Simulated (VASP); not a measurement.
Wanted: the native input for a VASP 6.6.1 run.

* Task: single point
* Functional: PBE
* Dispersion: D3(BJ)
* Potentials or basis: VASP PAW PBE potentials, release 64 (In_d, Sb)
* Cutoff: 400 eV
* k mesh: 6 × 6 × 1
* Occupations: gaussian, width 0.05 eV
* Spin: no spin polarisation
* Dipole correction: yes
* Further INCAR settings: ALGO = Normal; EDIFF = 1e-06; NBANDS = 26; NELMDL = -8

The structure of InSb lies in POSCAR:

```
InSb
1.0
    4.6453220799      0.0000000000      0.0000000000
   -2.3226610400      4.0229669299      0.0000000000
    0.0000000000      0.0000000000     19.0491156800
In Sb
2 2
Direct
    0.3333333333      0.6666666667      0.2768925303
    0.6666666667      0.3333333333      0.5957817607
    0.6666666667      0.3333333333      0.2362314385
    0.3333333333      0.6666666667      0.5551206690
```

These files were run (other wordings do the same):

INCAR

```
PREC     = Accurate       # precision mode
ENCUT    = 400            # plane-wave cutoff, eV
EDIFF    = 1E-6           # SCF threshold, eV
ISMEAR   = 0              # smearing method
SIGMA    = 0.05           # smearing width, eV
LREAL    = False          # projectors in reciprocal space
LASPH    = True           # aspherical terms in the spheres
NELM     = 120            # most SCF steps
ALGO     = Normal         # electronic algorithm
ISIF     = 2              # what is computed and relaxed
LWAVE    = False          # write WAVECAR
LCHARG   = False          # write CHGCAR
LDIPOL   = True         
IDIPOL   = 3            
DIPOL    = 0.5 0.5 0.416
GGA      = PE             # functional
IVDW     = 12             # dispersion correction
NBANDS   = 26             # bands
GGA_COMPAT= False        
NELMDL   = -8
```

KPOINTS

```
regular mesh
0
Gamma
  6 6 1
```

Potentials or basis: VASP PAW PBE potentials, release 64 (In_d, Sb).

Run with:

```console
$ cat potpaw_PBE.64/In_d/POTCAR potpaw_PBE.64/Sb/POTCAR > POTCAR
$ mpirun -np 1 vasp_std > vasp.out
```

It gave:

* Largest force: 0.079 eV/Å
* Band gap on the k mesh: 0.11 eV
* Dispersion energy per atom: -0.162 eV

Caveat: semilocal functionals underestimate gaps, and a narrow one can read as zero; spin-orbit coupling is left out, which moves the levels of the heavy elements.

Wall time 97 s on 1 thread of Intel Xeon 8481C, on a shared host, peak memory 0.34 GiB.
